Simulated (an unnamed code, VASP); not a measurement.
**Two plane-wave programs on CdHg5Se6**

```
Cd Hg Se
1.0
     4.41905    0.00242    0.00147
    -2.20748    3.82805   -0.00113
     0.00751   -0.00265   21.67988
Cd Hg Se
1 5 6
Direct
  0.33505 0.66906 0.49937
  0.66611 0.33472 0.00001
  0.66689 0.33654 0.33465
  0.66354 0.33045 0.66554
  0.33725 0.66448 0.16732
  0.33075 0.66463 0.83266
  0.67011 0.33148 0.12522
  0.66844 0.33538 0.45997
  0.66469 0.33134 0.79090
  0.33382 0.66975 0.29248
  0.33052 0.66452 0.62389
  0.33285 0.66765 0.95801
```

Change from the starting cell: cell x1, atoms moved at random (sigma 0.1 Å) and cell strained at random (1.5 %), then relaxed without symmetry.

Alike in both runs: functional PBE; k mesh 6 × 6 × 1; occupations gaussian, width 0.2 eV; no spin polarisation.

The unnamed code relaxed the structure, and its values are those at the end. VASP's run is a single point on that final structure, the one shown.

|  | VASP | unnamed code |
| --- | --- | --- |
| version | VASP 6.6.1 | unnamed code |
| potentials or method | VASP PAW PBE potentials, release 64 (Cd, Hg, Se) | scalar-relativistic, plane waves, PAW |
| plane-wave cutoff (eV) | 520 | 420 |
| valence electrons in the cell | 108 | 216 |

```tsv
	VASP	unnamed code	unnamed code less VASP
gap on the k mesh at the Fermi level (eV)	none	none	-
pressure (GPa)	0.2	0.0	-0.20
rms of the force components (eV/Å)	0.005	0.005	+0.0002
```

A gap of «none» marks a metal or a gap that the smearing closes. With one functional, cell and mesh, what is left measures potentials, basis and numerics. VASP's potentials hold 108 valence electrons a cell and the unnamed code's 216, so a difference there can come from the potentials and not from the codes.

Neither program's run includes spin-orbit coupling.

Cost of the runs:

|  | unnamed code | VASP |
| --- | --- | --- |
| wall time | 128 s | not given |
| run on | 4 threads | 1 core |
| processor | Intel Xeon Platinum 8259CL (Skylake/Cascade Lake) | Intel Xeon Platinum 8259CL (Skylake/Cascade Lake) |
| launch command | `dft run input.yaml --threads 4 --pin off --max-ram 8192MiB --backend cpu --events-out ev --progress --plain --runs-dir out` | `mpirun -np 1 vasp_std > vasp.out` |

Each time is that of a single run on a host shared with other jobs, which can slow it. The unnamed code's time covers its whole relaxation, of 5 steps. The unnamed code was a development build.
